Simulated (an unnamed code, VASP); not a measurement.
## Two plane-wave programs on CuF3

Contents of INCAR:

```
SYSTEM = CuF3
PREC = Accurate ; ENCUT = 600
EDIFF = 1E-6 ; ISMEAR = -1
SIGMA = 0.0484 ; LREAL = .FALSE.
LASPH = .TRUE. ; NELM = 200
ALGO = Normal ; ISIF = 2
LWAVE = .FALSE. ; LCHARG = .TRUE.
ISPIN = 2 ; MAGMOM = 2 0 0 0
LORBIT = 11 ; LMAXMIX = 4
LDAU = .TRUE. ; LDAUTYPE = 2
LDAUL = 2 -1 ; LDAUU = 5.28 0
LDAUJ = 0 0 ; LDAUPRINT = 1
GGA = PE ; LELF = .TRUE.
LVHAR = .TRUE. ; NBANDS = 28
GGA_COMPAT = .FALSE.
```

KPOINTS

```
regular mesh
0
G
  6 6 6
  0 0 0
```

The input POSCAR:

```
CuF3
1.0
    3.7148614000      0.0000000000      0.0000000000
    0.0000000000      3.7148614000      0.0000000000
    0.0000000000      0.0000000000      3.7148614000
Cu F
1 3
Direct
    0.0000000000      0.0000000000      0.0000000000
    0.5000000000      0.0000000000      0.0000000000
    0.0000000000      0.5000000000      0.0000000000
    0.0000000000      0.0000000000      0.5000000000
```

Input for the unnamed code:

```yaml
crystal:
  lattice:
    - [3.7148614, 0.0, 0.0]
    - [0.0, 3.7148614, 0.0]
    - [0.0, 0.0, 3.7148614]
  atoms:
    - { symbol: Cu, position: [0.0, 0.0, 0.0], spin: 2.0 }
    - { symbol: F, position: [0.5, 0.0, 0.0] }
    - { symbol: F, position: [0.0, 0.5, 0.0] }
    - { symbol: F, position: [0.0, 0.0, 0.5] }
kpoints:
  mp_grid: { grid: [6, 6, 6], shift: [0, 0, 0] }
  band_path:
    path:
      - [0.0, 0.0, 0.0]
      - [0.0, 0.5, 0.0]
      - [0.5, 0.5, 0.0]
      - [0.0, 0.0, 0.0]
      - [0.5, 0.5, 0.5]
      - [0.0, 0.5, 0.0]
      - [0.5, 0.5, 0.5]
      - [0.5, 0.5, 0.0]
    npoints: 8
magnetization:
  spin_polarized: true
scf:
  occupations: { method: fermi_dirac, width: 0.0484 }
  lower_state_search: "off"
  max_iter: 200
hamiltonian:
  pseudopotentials: { kind: paw }
  xc: pbe
  hubbard:
    projectors: all-electron-ortho-atomic
    sites: [{ species: Cu, l: d, u_eff: 5.28 }]
basis:
  ecutwfc: 420
  fft_grid_basis: typed
output:
  forces: true
  stress: true
  eigenvalues: true
  bader: true
  populations: true
  elf: true
  write_potential: true
  volumetric_format: npy
  dos:
    e_range: [-12, 8]
    de: 0.05
    projected: { site_lists: { Cu: [Cu], F: [F] } }
checkpoint:
  read: saved_state
```

Alike in both runs: task single point; functional PBE; k mesh 6 × 6 × 6; occupations fermi-dirac, width 0.0484 eV; collinear spin; Hubbard terms Cu d U = 5.28 eV.

```csv
,VASP,unnamed code
version,VASP 6.6.1,unnamed code
potentials or method,"VASP PAW PBE potentials, release 64 (Cu, F), cutoff 600 eV",PAW plane waves
valence electrons in the cell,32,40
```

```tsv
	VASP	unnamed code	unnamed code less VASP
pressure (GPa)	5.6	8.5	+2.93
net moment per atom (μB)	0.29	0.18	-0.108
size of the moment on the site where the two differ most (μB)	0.83	0.51	-0.322
```

The net moments are unlike, so the other rows may belong to different states. Site moments also hang on the region over which each program counts them. The programs project onto different local orbitals, so the same U acts differently, and such runs can settle in different states. VASP's potentials hold 32 valence electrons a cell and the unnamed code's 40, so a difference there can come from the potentials and not from the codes. The unnamed code's warnings: filled band counts differ across k points.
